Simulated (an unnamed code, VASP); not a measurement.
Two plane-wave programs on Au

POSCAR

```
Au
1.0
    0.0000000000      2.7470280705      2.7470280705
    2.7470280705      0.0000000000      2.7470280705
    2.7470280705      2.7470280705      0.0000000000
Au
2
Direct
    0.5000000000      0.5000000000      0.5000000000
    0.7500000000      0.7500000000      0.7500000000
```

INCAR.step1

```
ALGO = Normal
EDIFF = 1E-4
ENCUT = 600
GGA = PE
ISMEAR = 0
LASPH = T
LCHARG = F
LREAL = F
LWAVE = T
NELM = 80
PREC = Accurate
SIGMA = 0.1
```

The input INCAR.step2:

```
ALGO = Normal
EDIFF = 1E-7
EDIFFG = -0.04
ENCUT = 600
IBRION = 2
ISIF = 3
ISMEAR = 0
ISTART = 1
LASPH = T
LCHARG = F
LMIXTAU = T
LREAL = F
LWAVE = F
METAGGA = R2SCAN
NELM = 80
NSW = 90
PREC = Accurate
SIGMA = 0.1
```

KPOINTS

```
k-points
0
Gamma
  6 6 6
```

Input for the unnamed code:

```yaml
crystal:
  lattice:
    - [0.0, 2.7470280705, 2.7470280705]
    - [2.7470280705, 0.0, 2.7470280705]
    - [2.7470280705, 2.7470280705, 0.0]
  atoms:
    - { symbol: Au, position: [0.5, 0.5, 0.5] }
    - { symbol: Au, position: [0.75, 0.75, 0.75] }
basis:
  ecutwfc: 500
kpoints:
  mp_grid: { grid: [6, 6, 6] }
hamiltonian:
  xc: r2scan
scf:
  occupations: { method: gaussian, width: 0.1 }
  lower_state_search: "off"
output:
  forces: true
  stress: true
  eigenvalues: true
relax:
  adjacent_minimum: "off"
  f_tol: 0.04
  max_steps: 70
  cell: { stress_tol: 0.4 }
```

Alike in both runs: task relaxation of cell and atoms; functional r2SCAN; k mesh 6 × 6 × 6; occupations gaussian, width 0.1 eV; no spin polarisation.

```csv
,VASP,unnamed code
version,VASP 6.6.1,unnamed code
potentials or method,"VASP PAW PBE potentials, release 64 (Au), cutoff 600 eV","scalar-relativistic, plane waves, PAW"
valence electrons in the cell,22,38
```

|  | VASP | unnamed code | unnamed code less VASP |
| --- | --- | --- | --- |
| gap on the k mesh at the Fermi level, each at its own relaxed structure (eV) | none | none | - |
| relaxed volume (Å³/atom) | 28.19 | 28.15 | -0.045 |
| relaxed length of the cell vector where the two differ most in proportion (Å) | 4.304 | 4.302 | -0.0023 |

VASP's potentials were made for PBE, not for r2SCAN. A gap of «none» marks a metal or a gap that the smearing closes. VASP's potentials hold 22 valence electrons a cell and the unnamed code's 38, so a difference there can come from the potentials and not from the codes.

Neither program's run includes spin-orbit coupling. Noted on VASP's run: the volume moved by over 15 %.
